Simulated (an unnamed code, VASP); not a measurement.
One calculation of InP, two programs

File INCAR:

```
PREC = Accurate ; ENCUT = 500
EDIFF = 1E-6 ; ISMEAR = 0
SIGMA = 0.05 ; LREAL = F
LASPH = T ; NELM = 120
ALGO = Normal ; ISIF = 2
LWAVE = F ; LCHARG = F
NBANDS = 16 ; GGA_COMPAT = F
```

File KPOINTS:

```
regular mesh
0
Gamma
  4 4 4
```

Contents of POSCAR:

```
InP
1.0
    0.0073262500      2.9305000000      2.9305000000
    2.9378262500      0.0000000000      2.9378262500
    2.9305000000      2.9305000000      0.0073262500
In P
1 1
Direct
    0.0000000000      0.0000000000      0.0000000000
    0.7500000000      0.7500000000      0.7500000000
```

Input for the unnamed code:

```yaml
crystal:
  lattice:
    - [0.00732625, 2.9305, 2.9305]
    - [2.93782625, 0.0, 2.93782625]
    - [2.9305, 2.9305, 0.00732625]
  atoms:
    - { symbol: In, position: [0.0, 0.0, 0.0] }
    - { symbol: P, position: [0.75, 0.75, 0.75] }
basis:
  ecutwfc: 420
kpoints:
  mp_grid: { grid: [4, 4, 4] }
hamiltonian:
  xc: lda
scf:
  occupations: { method: gaussian, width: 0.05 }
output:
  forces: true
  stress: true
  eigenvalues: true
```

Change from the starting cell: strain +0.0050 x Voigt [0, 0, 0, 0, 1, 0], atoms carried along.

Alike in both runs: task single point; functional LDA; k mesh 4 × 4 × 4; occupations gaussian, width 0.05 eV; no spin polarisation.

|  | VASP | unnamed code |
| --- | --- | --- |
| version | VASP 6.6.1 | unnamed code |
| potentials or method | VASP PAW LDA potentials, release 64 (In_d, P), cutoff 500 eV | scalar-relativistic, plane waves, PAW |
| valence electrons in the cell | 18 | 18 |

VASP gave:

```
gap on the k mesh at the Fermi level (eV)                     : 0.48
least direct gap on the mesh (eV)                             : 0.48
pressure (GPa)                                                : -1.0
traceless stress, the component that is largest in VASP (GPa) : -0.33
rms of the force components (eV/Å)                            : 0.021
```

Problem. Which values does the unnamed code return?

Solution. gap on the k mesh at the Fermi level (eV): 0.45; least direct gap on the mesh (eV): 0.45; pressure (GPa): -1.0; traceless stress, the component that is largest in VASP (GPa): -0.33; rms of the force components (eV/Å): 0.021.

LDA's correlation is that of Perdew and Zunger in VASP and of Perdew and Wang (1992) in the unnamed code. Atom by atom the forces differ by 0.000 eV/Å (rms over components).

The k mesh is coarse, so the values compare programs but aren't converged.

Run times:

|  | unnamed code | VASP |
| --- | --- | --- |
| wall time | 4.1 s | not given |
| run on | 1 thread | 1 core |
| processor | Intel Xeon at 2.5 GHz (Skylake/Cascade Lake) | Intel Xeon 6975P-C (Granite Rapids) |
| launch command | `dft run input.yaml --threads 1 --pin off --max-ram 2560MiB --backend cpu --events-out ev --progress --plain --runs-dir out` | `mpirun -np 1 vasp_std > vasp.out` |

Each time is that of a single run on a host shared with other jobs, which can slow it. A run may also have computed things that aren't shown. The unnamed code was a development build.
